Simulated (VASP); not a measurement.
# Sn3O (P6_322) in VASP: a series of runs

Sn3O is run at these levels: PBE; tasks: single point.

Program: VASP 6.6.1. These are calculated values, not measurements. Logs are shortened: lines on timing, memory, paths and dates and some standing lists are left out, and cuts for length are marked.

## 1. The cell of the first run

The structure is hexagonal, space group P6_322 (No. 182). Conventional cell: a = 5.911 Å, b = 5.911 Å, c = 6.052 Å, α = 90.00°, β = 90.00°, γ = 120.00°. Sn (site symmetry 2) has 2 O at 2.49 Å and 12 Sn at 3.40 to 3.62 Å within 3.7 Å. Within 3.3 Å of O (site symmetry 32) lie 6 Sn at 2.49 Å.

## 2. Single point, PBE

INCAR reads:

```
SYSTEM = Sn3O
ALGO     = Normal         ! electronic algorithm
EDIFF    = 1E-6           ! SCF threshold, eV
ENCUT    = 520            ! plane-wave cutoff, eV
GGA      = PE             ! functional
ISIF     = 2              ! what is computed and relaxed
ISMEAR   = -1             ! smearing method
LASPH    = .TRUE.         ! aspherical terms in the spheres
LCHARG   = .FALSE.        ! write CHGCAR
LREAL    = .FALSE.        ! projectors in reciprocal space
LWAVE    = .FALSE.        ! write WAVECAR
NBANDS   = 58             ! bands
NELM     = 80             ! most SCF steps
PREC     = Accurate       ! precision mode
SIGMA    = 0.15           ! smearing width, eV
```

KPOINTS reads:

```
k-points
0
G
  6 6 6
  0 0 0
```

POSCAR reads:

```
Sn3O
1.0
    5.9106795295      0.0000000000      0.0000000000
   -2.9553397648      5.1187986262      0.0000000000
    0.0000000000      0.0000000000      6.0517655056
Sn O
6 2
Direct
    0.3320199642      0.0000000000      0.0000000000
    0.3320199642      0.3320199642      0.5000000000
    0.0000000000      0.3320199642      0.0000000000
    0.6679800358      0.0000000000      0.5000000000
    0.6679800358      0.6679800358      0.0000000000
    0.0000000000      0.6679800358      0.5000000000
    0.3333333333      0.6666666667      0.2500000000
    0.6666666667      0.3333333333      0.7500000000
```

Potentials or basis: VASP PAW PBE potentials, release 64 (Sn_d, O).

On the command line:

```sh
$ cat potpaw_PBE.64/Sn_d/POTCAR potpaw_PBE.64/O/POTCAR > POTCAR
$ mpirun -np 1 vasp_std > vasp.out
```

OUTCAR:

```text
SYSTEM = Sn3O
   EDIFF = 1E-6
   ENCUT = 520
   GGA = PE
   ISIF = 2
   ISMEAR = -1
   LASPH = .TRUE.
   LREAL = .FALSE.
   NELM = 80
   PREC = Accurate

 ion  position               nearest neighbor table
   1  0.332  0.000  0.000-   7 2.49   8 2.49   5 3.40   3 3.40   3 3.42   5 3.42   3 3.42   5 3.42
                             6 3.61   6 3.61   2 3.61   2 3.61   4 3.62   4 3.62
   2  0.332  0.332  0.500-   8 2.49   7 2.49   4 3.40   6 3.40   6 3.42   4 3.42   4 3.42   6 3.42
                             3 3.61   3 3.61   1 3.61   1 3.61   5 3.62   5 3.62
   3  0.000  0.332  0.000-   8 2.49   7 2.49   5 3.40   1 3.40   5 3.42   1 3.42   1 3.42   5 3.42
                             4 3.61   4 3.61   2 3.61   2 3.61   6 3.62   6 3.62
   4  0.668  0.000  0.500-   8 2.49   7 2.49   2 3.40   6 3.40   6 3.42   2 3.42   6 3.42   2 3.42
                             3 3.61   3 3.61   5 3.61   5 3.61   1 3.62   1 3.62
   5  0.668  0.668  0.000-   7 2.49   8 2.49   1 3.40   3 3.40   3 3.42   1 3.42   1 3.42   3 3.42
                             6 3.61   6 3.61   4 3.61   4 3.61   2 3.62   2 3.62
   6  0.000  0.668  0.500-   7 2.49   8 2.49   2 3.40   4 3.40   2 3.42   4 3.42   4 3.42   2 3.42
                             1 3.61   1 3.61   5 3.61   5 3.61   3 3.62   3 3.62
   7  0.333  0.667  0.250-   6 2.49   1 2.49   4 2.49   3 2.49   5 2.49   2 2.49
   8  0.667  0.333  0.750-   3 2.49   4 2.49   1 2.49   6 2.49   2 2.49   5 2.49

  LATTYP: Found a hexagonal cell.
 ALAT       =     5.9106795295
 C/A-ratio  =     1.0238696711

  Lattice vectors:

 A1 = (   5.9106795295,   0.0000000000,   0.0000000000)
 A2 = (  -2.9553397648,   5.1187986262,   0.0000000000)
 A3 = (   0.0000000000,   0.0000000000,   6.0517655056)

Analysis of symmetry for initial positions (statically):
=====================================================================
 Subroutine PRICEL returns:
 Original cell was already a primitive cell.

 Routine SETGRP: Setting up the symmetry group for a
 hexagonal supercell.

 Subroutine GETGRP returns: Found 12 space group operations
 (whereof  6 operations were pure point group operations)
 out of a pool of 24 trial point group operations.

The static configuration has the point symmetry D_3 .
 The point group associated with its full space group is D_6 .

Analysis of symmetry for dynamics (positions and initial velocities):
=====================================================================
 Subroutine PRICEL returns:
 Original cell was already a primitive cell.

 Routine SETGRP: Setting up the symmetry group for a
 hexagonal supercell.

 Subroutine GETGRP returns: Found 12 space group operations
 (whereof  6 operations were pure point group operations)
 out of a pool of 24 trial point group operations.

The dynamic configuration has the point symmetry D_3 .
 The point group associated with its full space group is D_6 .

[... 117 lines left out ...]
   ISYM   =      2    0-nonsym 1-usesym 2-fastsym
   POTIM  = 0.5000    time-step for ionic-motion
   TEBEG  =    0.0;   TEEND  =   0.0 temperature during run
   PSTRESS=    0.0 pullay stress
   NELECT =      96.0000    total number of electrons
   NUPDOWN=      -1.0000    fix difference up-down
   EMIN   =  10.00;   EMAX   =-10.00  energy-range for DOS
   EFERMI =   0.00;   METHOD = LEGACY
   ISMEAR =    -1;   SIGMA  =   0.15  broadening in eV -4-tet -1-fermi 0-gaus
   EFERMI_NEDOS =   21; number of points for ismear=-14 and -15
   IALGO  =     38    algorithm
   IMIX   =      4    mixing-type and parameters
     AMIX     =   0.40;   BMIX     =  1.00
     AMIX_MAG =   1.60;   BMIX_MAG =  1.00
  volume/ion in A,a.u.               =      22.89       154.45
  Fermi-wavevector in a.u.,A,eV,Ry     =   1.320088  2.494604 23.709935  1.742631
  Thomas-Fermi vector in A             =   2.449939
   LORBIT       =      0    0 simple, 1 ext, 2 COOP (PROOUT), +10 PAW based schemes
   GGA     = PE    functional components
   LHFCALC =     F    Hartree Fock is set to
   AEXX    =    0.0000 exact exchange contribution
   IVDW    =     0    specifies the selected vdW correction
   LEPSILON=     F    determine dielectric tensor
   LRPA    =     F    only Hartree local field effects (RPA)
 non-spin polarized calculation
  energy-cutoff  :      520.00
  volume of cell :      183.10
 maximum number of plane-waves:      4952
 NGX is ok and might be reduce to    48
   NGX = 21   NGY = 21   NGZ = 23

 number of electron      96.0000022 magnetization

 Free energy of the ion-electron system (eV)
  ---------------------------------------------------
  ext. energy  EPLUGINS =         0.00000000
  ---------------------------------------------------
  free energy    TOTEN  =       -35.03262662 eV

  energy without entropy =      -34.71816409  energy(sigma->0) =      -34.87539536

 E-fermi :   7.4883     XC(G=0): -10.3023

 val. band max:        7.4713165783   @ k =   0.3333   0.1667   0.3333
 cond. band min:       7.4921033269   @ k =   0.3333   0.0000   0.5000
 fundamental gap:      0.0207867486
 Fermi energy:         7.4882764886

 k-point     1 :       0.0000    0.0000    0.0000
  band No.  band energies     occupation
      1     -14.2755      2.00000
      2     -14.2244      2.00000
      3     -14.1541      2.00000
      4     -14.1450      2.00000
      5     -14.1450      2.00000
      6     -14.1413      2.00000
[... 1453 lines left out ...]
     57      11.3800      0.00000
     58      11.3800      0.00000

 [... further k-points ...]
[... 5 lines left out ...]
  --------------------------------------------------------------------------------------
  -------------------------------------------------------------------------------------
  Total       -0.0326792     -0.0326792     -0.0152511      0.0000000      0.0000000     -0.0000000
  in kB       -0.2859526     -0.2859526     -0.1334519      0.0000000      0.0000000     -0.0000000
  external PRESSURE =      -0.2351191 kB  Pullay stress =       0.0000000 kB

 VOLUME and BASIS-vectors are now :
 -----------------------------------------------------------------------------
  energy-cutoff  :      520.00
  volume of cell :      183.10
      direct lattice vectors                 reciprocal lattice vectors
     5.910679530  0.000000000  0.000000000     0.169185285  0.097679170  0.000000000
    -2.955339765  5.118798626  0.000000000     0.000000000  0.195358340  0.000000000
     0.000000000  0.000000000  6.051765506     0.000000000  0.000000000  0.165241036

 POSITION                                       TOTAL-FORCE (eV/Angst)
 -----------------------------------------------------------------------------------
      1.96246      0.00000      0.00000        -0.005504      0.000000      0.000000
      0.98123      1.69954      3.02588        -0.002752     -0.004767     -0.000000
     -0.98123      1.69954      0.00000         0.002752     -0.004767     -0.000000
      3.94822      0.00000      3.02588         0.005504      0.000000     -0.000000
      1.97411      3.41926      0.00000         0.002752      0.004767     -0.000000
     -1.97411      3.41926      3.02588        -0.002752      0.004767     -0.000000
     -0.00000      3.41253      1.51294        -0.000000      0.000000      0.000000
      2.95534      1.70627      4.53882        -0.000000      0.000000      0.000000
 -----------------------------------------------------------------------------------
    total drift:                                0.000000     -0.000000      0.000000

  FREE ENERGIE OF THE ION-ELECTRON SYSTEM (eV)
  ---------------------------------------------------
  free  energy   TOTEN  =       -35.0326266188 eV

  energy  without entropy=      -34.7181640939  energy(sigma->0) =      -34.87539536
```

stdout:

```text
POSCAR found type information on POSCAR SnO
 POSCAR found :  2 types and       8 ions
 scaLAPACK will be used
 LDA part: xc-table for (Slater+PW92), standard interpolation
 POSCAR, INCAR and KPOINTS ok, starting setup
 FFT: planning ... GRIDC
 FFT: planning ... GRID_SOFT
 FFT: planning ... GRID
 WAVECAR not read
 entering main loop
```

Run time: 9.6 min. Hardware: 1 thread of AMD EPYC 7R13, shared host; peak memory 0.44 GiB.

What came out:

```yaml
Free_energy: -35.0326 eV
Pressure: 0.0 GPa
Largest_force: 0.006 eV/Å
Band_gap_on_the_k_mesh: zero (bands 48 and 49 overlap by 1.14 eV)
```

Forces in eV/Å, atoms in the order of the input:
```
Sn  -0.006  0.000  0.000
Sn  -0.003 -0.005  0.000
Sn   0.003 -0.005  0.000
Sn   0.006  0.000  0.000
Sn   0.003  0.005  0.000
Sn  -0.003  0.005  0.000
O    0.000  0.000  0.000
O    0.000  0.000  0.000
```

Levels at points of the mesh, in eV from the Fermi level:
| k point | band 44 | band 45 | band 46 | band 47 | band 48 | band 49 | band 50 | band 51 | band 52 | band 53 |
| --- | --- | --- | --- | --- | --- | --- | --- | --- | --- | --- |
| (0.00, 0.00, 0.00) | -2.31 | -2.31 | -2.16 | -0.91 | -0.91 | -0.44 | -0.44 | -0.02 | 1.59 | 2.14 |
| (0.50, 0.00, 0.00) | -2.27 | -1.97 | -1.47 | -1.08 | -0.06 | 0.14 | 0.89 | 1.13 | 2.58 | 2.77 |
| (0.00, 0.00, 0.50) | -2.75 | -0.92 | -0.92 | -0.87 | -0.87 | -0.54 | -0.54 | 0.46 | 0.46 | 2.82 |
| (0.50, 0.00, 0.50) | -2.72 | -1.79 | -1.79 | 0.49 | 0.49 | 1.42 | 1.42 | 1.65 | 1.65 | 2.43 |

Caveat: spin-orbit coupling is left out, which moves the levels of the heavy elements.

## 3. Single point, PBE

INCAR reads:

```
PREC = Accurate ; ENCUT = 520
EDIFF = 1E-6 ; ISMEAR = -1
SIGMA = 0.15 ; LREAL = False
LASPH = True ; NELM = 100
ALGO = Normal ; ISIF = 2
LWAVE = False ; LCHARG = False
GGA = PE ; NBANDS = 58
```

KPOINTS reads:

```
regular mesh
0
Gamma
  6 6 6
```

POSCAR is that of step 2.

Potentials or basis: VASP PAW PBE potentials, release 64 (Sn_d, O).

On the command line:

```sh
$ cat potpaw_PBE.64/Sn_d/POTCAR potpaw_PBE.64/O/POTCAR > POTCAR
$ mpirun -np 1 vasp_std > vasp.out
```

Wall time 11 min (1 thread of AMD EPYC 7R13, shared host); peak memory 0.44 GiB.

Results (log left out):

```yaml
Free_energy: -35.0326 eV
Pressure: 0.0 GPa
Largest_force: 0.006 eV/Å
Band_gap_on_the_k_mesh: zero (bands 48 and 49 overlap by 1.14 eV)
```

Forces in eV/Å, atoms in the order of the input:
```
Sn  -0.006  0.000  0.000
Sn  -0.003 -0.005  0.000
Sn   0.003 -0.005  0.000
Sn   0.006  0.000  0.000
Sn   0.003  0.005  0.000
Sn  -0.003  0.005  0.000
O    0.000  0.000  0.000
O    0.000  0.000  0.000
```

Levels at points of the mesh, in eV from the Fermi level:
```tsv
k point	band 44	band 45	band 46	band 47	band 48	band 49	band 50	band 51	band 52	band 53
(0.00, 0.00, 0.00)	-2.31	-2.31	-2.16	-0.91	-0.91	-0.44	-0.44	-0.02	1.59	2.14
(0.50, 0.00, 0.00)	-2.27	-1.97	-1.47	-1.08	-0.06	0.14	0.89	1.13	2.58	2.77
(0.00, 0.00, 0.50)	-2.75	-0.92	-0.92	-0.87	-0.87	-0.54	-0.54	0.46	0.46	2.82
(0.50, 0.00, 0.50)	-2.72	-1.79	-1.79	0.49	0.49	1.42	1.42	1.65	1.65	2.43
```

Caveat: spin-orbit coupling is left out, which moves the levels of the heavy elements.

## 4. Single point, PBE

This run uses another cell than the first one, of 22.95 Å³/atom.

INCAR reads:

```
  PREC = Accurate
  ENCUT = 520
  EDIFF = 1E-6
  ISMEAR = 0
  SIGMA = 0.1
  LREAL = F
  LASPH = T
  NELM = 100
  ALGO = Normal
  ISIF = 2
  LWAVE = F
  LCHARG = F
  GGA = PE
  NBANDS = 58
```

KPOINTS is that of step 3.

POSCAR reads:

```
Sn3O
1.0
    6.0537382064      0.0000000000      0.0000000000
   -3.0268691032      5.2426910746      0.0000000000
    0.0000000000      0.0000000000      5.7848459987
Sn O
6 2
Direct
    0.3339176366      0.0000000000      0.0000000000
    0.3339176366      0.3339176366      0.5000000000
    0.0000000000      0.3339176366      0.0000000000
    0.6660823634      0.0000000000      0.5000000000
    0.6660823634      0.6660823634      0.0000000000
    0.0000000000      0.6660823634      0.5000000000
    0.3333333333      0.6666666667      0.2500000000
    0.6666666667      0.3333333333      0.7500000000
```

On the command line:

```sh
$ cat potpaw_PBE.64/Sn_d/POTCAR potpaw_PBE.64/O/POTCAR > POTCAR
$ mpirun -np 1 vasp_std > vasp.out
```

Wall time 11 min (1 thread of AMD EPYC 7R13, shared host); peak memory 0.44 GiB.

It converged, with:

- Free energy: -34.8804 eV
- Pressure: 0.0 GPa
- Largest force: 0.006 eV/Å
- Band gap on the k mesh: zero (bands 48 and 49 overlap by 0.80 eV)

Forces in eV/Å, atoms in the order of the input:
```
Sn  -0.006  0.000  0.000
Sn  -0.003 -0.005  0.000
Sn   0.003 -0.005  0.000
Sn   0.006  0.000  0.000
Sn   0.003  0.005  0.000
Sn  -0.003  0.005  0.000
O    0.000  0.000  0.000
O    0.000  0.000  0.000
```

Levels at points of the mesh, in eV from the Fermi level:
| k point | band 46 | band 47 | band 48 | band 49 | band 50 | band 51 |
| --- | --- | --- | --- | --- | --- | --- |
| (0.00, 0.00, 0.00) | -2.21 | -0.70 | -0.70 | -0.29 | -0.29 | -0.06 |
| (0.50, 0.00, 0.00) | -1.61 | -1.21 | -0.22 | 0.16 | 0.89 | 0.94 |
| (0.00, 0.00, 0.50) | -1.02 | -0.66 | -0.66 | -0.20 | -0.20 | 0.47 |
| (0.50, 0.00, 0.50) | -1.78 | 0.20 | 0.20 | 1.34 | 1.34 | 1.83 |

Caveat: spin-orbit coupling is left out, which moves the levels of the heavy elements.

The gap in the log of VASP goes by the Fermi energy; the results here count the filled bands.